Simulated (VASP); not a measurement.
# Y7SnTe12 (a cell with a defect) in VASP: single point with PBE

Aim: the single point of Y7SnTe12 (a cell with a defect) with PBE.

All numbers are computed with VASP 6.6.1; they aren't measurements. Logs are shortened: lines on timing, memory, paths and dates and some standing lists are left out, and cuts for length are marked.

## 1. The cell of the first run

The cell holds a defect, 20 atoms: a = 14.482 Å, b = 13.813 Å, c = 7.569 Å, α = 79.43°, β = 69.65°, γ = 30.92°.

## 2. Single point, PBE

Contents of INCAR:

```
PREC     = Accurate       # precision mode
ENCUT    = 520            # plane-wave cutoff, eV
EDIFF    = 1E-7           # SCF threshold, eV
ISMEAR   = -1             # smearing method
SIGMA    = 0.01           # smearing width, eV
LREAL    = Auto         
LASPH    = True           # aspherical terms in the spheres
NELM     = 100            # most SCF steps
ALGO     = Normal         # electronic algorithm
ISIF     = 2              # what is computed and relaxed
LWAVE    = False          # write WAVECAR
LCHARG   = True           # write CHGCAR
GGA      = PE             # functional
LELF     = True           # ELF
LVHAR    = True         
NBANDS   = 98             # bands
NELECT   = 162.0
```

Contents of KPOINTS:

```
Automatic mesh
0
Gamma
  3 3 3
```

Contents of POSCAR:

```
Y7SnTe12
1.0
    0.0000000000      6.1734137800     13.1000726700
    4.3788416300      0.0000000000     13.1000726700
    4.3788416300      6.1734137800      0.0000000000
Sn Y Te
1 7 12
Direct
    0.3267404419      0.3267404419      0.1732595581
    0.1651931189      0.1651931189      0.3348068811
    0.9209650377      0.9209650377      0.0790349623
    0.0824898735      0.0824898735      0.9175101265
    0.9988729320      0.9988729320      0.5011270680
    0.5005121224      0.5005121224      0.9994878776
    0.2489668890      0.2489668890      0.7510331110
    0.7484584885      0.7484584885      0.2515415115
   -0.0013490625      0.5035881820      0.5009932234
    0.5035881820     -0.0013490625     -0.0032323429
    0.2556374347      0.7470695277      0.7442347157
    0.7470695277      0.2556374347      0.2530583218
    0.6665390082      0.1673899218      0.8388338841
    0.8348910428      0.3316552783      0.6649590464
    0.3316552783      0.8348910428      0.1684946325
    0.1673899218      0.6665390082      0.3272371859
    0.5747377082      0.0929833573      0.4053910326
    0.4169578327      0.9177008650      0.5843881610
    0.9177008650      0.4169578327      0.0809531413
    0.0929833573      0.5747377082      0.9268879020
```

Potentials or basis: VASP PAW PBE potentials, release 64 (Sn_d, Y_sv, Te).

The run is started by

```bash
$ cat potpaw_PBE.64/Sn_d/POTCAR potpaw_PBE.64/Y_sv/POTCAR potpaw_PBE.64/Te/POTCAR > POTCAR
$ mpirun -np 1 vasp_std > vasp.out
```

OUTCAR:

```text
PREC = Accurate
   ENCUT = 520
   EDIFF = 1E-7
   ISMEAR = -1
   LREAL = Auto
   LASPH = True
   NELM = 100
   ISIF = 2
   GGA = PE
   NELECT = 162.0

 ion  position               nearest neighbor table
   1  0.327  0.327  0.173-  10 2.97   9 2.97  20 2.97  17 2.97  13 3.20  16 3.20
   2  0.165  0.165  0.335-  14 3.06  15 3.06  18 3.10  19 3.10  10 3.15   9 3.15
   3  0.921  0.921  0.079-  13 3.06  16 3.06  12 3.07  11 3.07  20 3.16  17 3.16   4 4.23   5 4.30
                             5 4.30   6 4.32   6 4.32
   4  0.082  0.082  0.918-  12 3.08  11 3.08  14 3.09  15 3.09  19 3.11  18 3.11   3 4.23   6 4.35
                             6 4.35
   5  0.999  0.999  0.501-  13 3.09  16 3.09  11 3.09  12 3.09  15 3.10  14 3.10   3 4.30   3 4.30

   6  0.501  0.501  0.999-  13 3.08  16 3.08  12 3.09  11 3.09  15 3.09  14 3.09   3 4.32   3 4.32
                             4 4.35   4 4.35
   7  0.249  0.249  0.751-  18 3.05  19 3.05   9 3.09  10 3.09  17 3.13  20 3.13
   8  0.748  0.748  0.252-  18 3.06  19 3.06  10 3.09   9 3.09  20 3.13  17 3.13
   9  0.999  0.504  0.501-   1 2.97   8 3.09   7 3.09   2 3.15
  10  0.504  0.999  0.997-   1 2.97   8 3.09   7 3.09   2 3.15
  11  0.256  0.747  0.744-   3 3.07   4 3.08   5 3.09   6 3.09
  12  0.747  0.256  0.253-   3 3.07   4 3.08   5 3.09   6 3.09
  13  0.667  0.167  0.839-   3 3.06   6 3.08   5 3.09   1 3.20
  14  0.835  0.332  0.665-   2 3.06   4 3.09   6 3.09   5 3.10
  15  0.332  0.835  0.168-   2 3.06   4 3.09   6 3.09   5 3.10
  16  0.167  0.667  0.327-   3 3.06   6 3.08   5 3.09   1 3.20
  17  0.575  0.093  0.405-   1 2.97   8 3.13   7 3.13   3 3.16
  18  0.417  0.918  0.584-   7 3.05   8 3.06   2 3.10   4 3.11
  19  0.918  0.417  0.081-   7 3.05   8 3.06   2 3.10   4 3.11
  20  0.093  0.575  0.927-   1 2.97   8 3.13   7 3.13   3 3.16

  LATTYP: Found a face centered orthorhombic cell.
 ALAT       =     8.7576832600
 B/A-ratio  =     1.4098280554
 C/A-ratio  =     2.9916753737

  Lattice vectors:

 A1 = (   0.0000000000,   6.1734137800,  13.1000726700)
 A2 = (   4.3788416300,   0.0000000000,  13.1000726700)
 A3 = (   4.3788416300,   6.1734137800,   0.0000000000)

Analysis of symmetry for initial positions (statically):
=====================================================================
 Subroutine PRICEL returns:
 Original cell was already a primitive cell.

 Routine SETGRP: Setting up the symmetry group for a
 face centered orthorhombic supercell.

 Subroutine GETGRP returns: Found  2 space group operations
 (whereof  2 operations were pure point group operations)
 out of a pool of  8 trial point group operations.

The static configuration has the point symmetry C_2 .

Analysis of symmetry for dynamics (positions and initial velocities):
=====================================================================
 Subroutine PRICEL returns:
 Original cell was already a primitive cell.

 Routine SETGRP: Setting up the symmetry group for a
 face centered orthorhombic supercell.

 Subroutine GETGRP returns: Found  2 space group operations
 (whereof  2 operations were pure point group operations)
 out of a pool of  8 trial point group operations.

The dynamic configuration has the point symmetry C_2 .

 Subroutine INISYM returns: Found  2 space group operations
 (whereof  2 operations are pure point group operations),
 and found     1 'primitive' translations

----------------------------------------------------------------------------------------

                                     Primitive cell

  volume of cell :     708.2528

  direct lattice vectors                    reciprocal lattice vectors
     0.000000000  6.173413780 13.100072670    -0.114185450  0.080992465  0.038167727
     4.378841630  0.000000000 13.100072670     0.114185450 -0.080992465  0.038167727
     4.378841630  6.173413780  0.000000000     0.114185450  0.080992465 -0.038167727

  length of vectors
    14.481814170 13.812536262  7.568704758     0.145102969  0.145102969  0.145102969

  position of ions in fractional coordinates (direct lattice)
     0.326740442  0.326740442  0.173259558
     0.165193119  0.165193119  0.334806881
     0.920965038  0.920965038  0.079034962
     0.082489874  0.082489874  0.917510126
     0.998872932  0.998872932  0.501127068
     0.500512122  0.500512122  0.999487878
[... 12 lines left out ...]
     0.917700865  0.416957833  0.080953141
     0.092983357  0.574737708  0.926887902

  ion indices of the primitive-cell ions
   primitive index   ion index
                 1           1
                 2           2
                 3           3
                 4           4
                 5           5
                 6           6
[... 12 lines left out ...]
                19          19
                20          20

----------------------------------------------------------------------------------------

 KPOINTS: Automatic mesh

Automatic generation of k-mesh.
 Grid dimensions read from file:
 generate k-points for:    3    3    3

 Generating k-lattice:

  Cartesian coordinates                     Fractional coordinates (reciprocal lattice)
    -0.038061817  0.026997488  0.012722576     0.333333333  0.000000000  0.000000000
     0.038061817 -0.026997488  0.012722576     0.000000000  0.333333333  0.000000000
     0.038061817  0.026997488 -0.012722576    -0.000000000 -0.000000000  0.333333333

  Length of vectors
     0.048367656  0.048367656  0.048367656

  Shift w.r.t. Gamma in fractional coordinates (k-lattice)
     0.000000000  0.000000000  0.000000000

 Subroutine IBZKPT returns following result:
 ===========================================

 Found     10 irreducible k-points:

 Following reciprocal coordinates:
            Coordinates               Weight
  0.000000  0.000000  0.000000      1.000000
  0.333333  0.000000  0.000000      4.000000
 -0.333333 -0.333333 -0.333333      4.000000
  0.333333  0.333333  0.000000      2.000000
 -0.333333  0.333333 -0.000000      2.000000
  0.333333  0.333333 -0.333333      2.000000
  0.333333  0.000000  0.333333      2.000000
 -0.333333 -0.000000  0.333333      4.000000
  0.000000  0.333333  0.333333      2.000000
 -0.333333  0.333333  0.333333      4.000000
   k-points           NKPTS =     10   k-points in BZ     NKDIM =     10   number of bands    NBANDS=     98
   number of dos      NEDOS =    301   number of ions     NIONS =     20
   total plane-waves  NPLWV = 653184
   dimension x,y,z NGX =   108 NGY =  108 NGZ =   56
   dimension x,y,z NGXF=   216 NGYF=  216 NGZF=  112
   ions per type =               1   7  12
   NGX,Y,Z   is equivalent  to a cutoff of  12.40, 13.00, 12.30 a.u.
   NGXF,Y,Z  is equivalent  to a cutoff of  24.80, 26.00, 24.60 a.u.
 SYSTEM =  unknown system
   PREC   = accura    normal or accurate (medium, high low for compatibility)
   ISTART =      0    job   : 0-new  1-cont  2-samecut
   ICHARG =      2    charge: 1-file 2-atom 10-const
   ISPIN  =      1    spin polarized calculation?
   LNONCOLLINEAR =      F non collinear calculations
   LSORBIT =      F    spin-orbit coupling
   LASPH  =      T    aspherical Exc in radial PAW
   ENCUT  =  520.0 eV  38.22 Ry    6.18 a.u.  26.93 25.68 14.07*2*pi/ulx,y,z
   NELM   =    100;   NELMIN=  2; NELMDL= -5     # of ELM steps
   EDIFF  = 0.1E-06   stopping-criterion for ELM
   LREAL  =      T    real-space projection
   EDIFFG = 0.1E-05   stopping-criterion for IOM
   NSW    =      0    number of steps for IOM
   IBRION =     -1    ionic relax: 0-MD 1-quasi-New 2-CG
   NFREE  =      0    steps in history (QN), initial steepest desc. (CG)
   ISIF   =      2    stress and relaxation
   ISYM   =      2    0-nonsym 1-usesym 2-fastsym
   POTIM  = 0.5000    time-step for ionic-motion
   TEBEG  =    0.0;   TEEND  =   0.0 temperature during run
   PSTRESS=    0.0 pullay stress
   NELECT =     162.0000    total number of electrons
   NUPDOWN=      -1.0000    fix difference up-down
   EMIN   =  10.00;   EMAX   =-10.00  energy-range for DOS
   EFERMI =   0.00;   METHOD = LEGACY
   ISMEAR =    -1;   SIGMA  =   0.01  broadening in eV -4-tet -1-fermi 0-gaus
   EFERMI_NEDOS =   21; number of points for ismear=-14 and -15
   IALGO  =     38    algorithm
   IMIX   =      4    mixing-type and parameters
     AMIX     =   0.40;   BMIX     =  1.00
     AMIX_MAG =   1.60;   BMIX_MAG =  1.00
  volume/ion in A,a.u.               =      35.41       238.98
  Fermi-wavevector in a.u.,A,eV,Ry     =   1.001191  1.891977 13.638262  1.002384
  Thomas-Fermi vector in A             =   2.133597
   LORBIT       =      0    0 simple, 1 ext, 2 COOP (PROOUT), +10 PAW based schemes
   GGA     = PE    functional components
   LHFCALC =     F    Hartree Fock is set to
   AEXX    =    0.0000 exact exchange contribution
   IVDW    =     0    specifies the selected vdW correction
   LEPSILON=     F    determine dielectric tensor
   LRPA    =     F    only Hartree local field effects (RPA)
 non-spin polarized calculation
  energy-cutoff  :      520.00
  volume of cell :      708.25
 maximum number of plane-waves:     19108
   NGX = 53   NGY = 51   NGZ = 29

 number of electron     162.0000003 magnetization

 Free energy of the ion-electron system (eV)
  ---------------------------------------------------
  ext. energy  EPLUGINS =         0.00000000
  ---------------------------------------------------
  free energy    TOTEN  =      -115.51334959 eV

  energy without entropy =     -115.50924698  energy(sigma->0) =     -115.51129829

 E-fermi :   3.6439     XC(G=0):  -8.7206

 val. band max:        3.6424162673   @ k =   0.3333   0.3333   0.0000
 cond. band min:       3.6705465365   @ k =   0.0000   0.0000   0.0000
 fundamental gap:      0.0281302692
 Fermi energy:         3.6438691566

 k-point     1 :       0.0000    0.0000    0.0000
  band No.  band energies     occupation
      1     -39.2985      2.00000
      2     -39.2940      2.00000
      3     -39.1294      2.00000
      4     -39.0747      2.00000
      5     -39.0699      2.00000
      6     -38.9954      2.00000
[... 85 lines left out ...]
     92       6.3207      0.00000
     93       6.3850      0.00000

 k-point     2 :       0.3333    0.0000    0.0000
  band No.  band energies     occupation
      1     -39.2983      2.00000
      2     -39.2941      2.00000
      3     -39.1294      2.00000
      4     -39.0745      2.00000
      5     -39.0700      2.00000
      6     -38.9955      2.00000
[... 757 lines left out ...]
     92       6.4230      0.00000
     93       6.4461      0.00000

 k-point    10 :      -0.3333    0.3333    0.3333
  band No.  band energies     occupation
      1     -39.2985      2.00000
      2     -39.2940      2.00000
      3     -39.1294      2.00000
      4     -39.0746      2.00000
      5     -39.0699      2.00000
      6     -38.9955      2.00000
[... 85 lines left out ...]
     92       6.3777      0.00000
     93       6.4420      0.00000
 [bands above 93 left out]

------------------------ aborting loop because EDIFF is reached ----------------------------------------

  FORCE on cell =-STRESS in cart. coord.  units (eV):
  Direction    XX          YY          ZZ          XY          YZ          ZX
  --------------------------------------------------------------------------------------
  -------------------------------------------------------------------------------------
  Total       -8.8551202     -8.6440374     -8.2440871      0.1085644      0.0000000      0.0000000
  in kB      -20.0316498    -19.5541478    -18.6493984      0.2455894      0.0000000      0.0000000
  external PRESSURE =     -19.4117320 kB  Pullay stress =       0.0000000 kB

 VOLUME and BASIS-vectors are now :
 -----------------------------------------------------------------------------
  energy-cutoff  :      520.00
  volume of cell :      708.25
      direct lattice vectors                 reciprocal lattice vectors
     0.000000000  6.173413780 13.100072670    -0.114185450  0.080992465  0.038167727
     4.378841630  0.000000000 13.100072670     0.114185450 -0.080992465  0.038167727
     4.378841630  6.173413780  0.000000000     0.114185450  0.080992465 -0.038167727

 POSITION                                       TOTAL-FORCE (eV/Angst)
 -----------------------------------------------------------------------------------
      2.18942      3.08671      8.56065         0.000000      0.000000     -0.007794
      2.18942      3.08671      4.32808         0.000000      0.000000     -0.004778
      4.37884      6.17341     24.12942         0.000000      0.000000     -0.005488
      4.37884      6.17341      2.16125         0.000000      0.000000     -0.000467
      6.56826      9.26012     26.17062         0.000000      0.000000     -0.004768
      6.56826      9.26012     13.11349         0.000000      0.000000     -0.002275
[... 12 lines left out ...]
      2.18027      6.16510     17.48413         0.000189     -0.004390     -0.003780
      6.57538      6.29609      8.74719         0.003148     -0.000779      0.004321
 -----------------------------------------------------------------------------------
    total drift:                               -0.000013     -0.000005      0.018264

  FREE ENERGIE OF THE ION-ELECTRON SYSTEM (eV)
  ---------------------------------------------------
  free  energy   TOTEN  =      -115.5133495861 eV

  energy  without entropy=     -115.5092469841  energy(sigma->0) =     -115.51129829
```

Run time: 66 min. Hardware: 1 thread of Intel Xeon Platinum 8259CL at 2.50GHz (Skylake/Cascade Lake), shared host; peak memory 1.3 GiB.

Results:

```yaml
Free_energy: -115.5133 eV
Largest_force: 0.010 eV/Å
```

Forces on the atoms (eV/Å):
```
Sn   0.000  0.000 -0.008
Y    0.000  0.000 -0.005
Y    0.000  0.000 -0.005
Y    0.000  0.000  0.000
Y    0.000  0.000 -0.005
Y    0.000  0.000 -0.002
Y    0.000  0.000  0.003
Y    0.000  0.000  0.005
Te   0.002 -0.003  0.000
Te  -0.002  0.003  0.000
Te  -0.009  0.002  0.004
Te   0.009 -0.002  0.004
Te  -0.001 -0.006  0.001
Te   0.001 -0.002  0.003
Te  -0.001  0.002  0.003
Te   0.001  0.006  0.001
Te  -0.003  0.001  0.004
Te   0.000  0.004 -0.004
Te   0.000 -0.004 -0.004
Te   0.003 -0.001  0.004
```

Caveat: the cell carries a net charge on a neutralising background, which shifts energy and pressure; the cell is charged against a uniform background, so pressure and absolute levels hang on convention; spin-orbit coupling is left out, which moves the levels of the heavy elements.
